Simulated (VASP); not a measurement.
A run of VASP 6.6.1 is set up as follows.

Contents of INCAR:

```
PREC = Accurate
ENCUT = 520
EDIFF = 1E-7
ISMEAR = 0
SIGMA = 0.15
LREAL = False
LASPH = True
NELM = 80
ALGO = Fast
ISIF = 2
LWAVE = False
LCHARG = False
GGA = PE
NBANDS = 11
```

Contents of KPOINTS:

```
Automatic mesh
0
Gamma
  20 20 20
```

File POSCAR:

```
Pt
1.0
   -0.1984964712      1.9452654173      1.9452654173
    1.9452654173     -0.1984964712      1.9452654173
    1.9452654173      1.9452654173     -0.1984964712
Pt
1
Direct
    0.0000000000      0.0000000000      0.0000000000
```

Potentials or basis: VASP PAW PBE potentials, release 64 (Pt).

Command:

```console
$ cat potpaw_PBE.64/Pt/POTCAR > POTCAR
$ mpirun -np 1 vasp_std > vasp.out
```

Q: What does it give for the band gap on the k mesh?

A: Zero (bands 5 and 6 overlap by 2.53 eV).

Q: Predict the pressure.

A: -12.2 GPa.

Stress tensor (GPa, compression positive):
```
-12.20   4.18   4.18
  4.18 -12.20   4.18
  4.18   4.18 -12.20
```

Caveat: the cell stands under tension; spin-orbit coupling is left out, which moves the levels of the heavy elements.

Cost: the PBE single point behind this took 1.9 min on one MPI rank of Intel Xeon Platinum 8259CL (Skylake/Cascade Lake). The host was shared with other jobs.
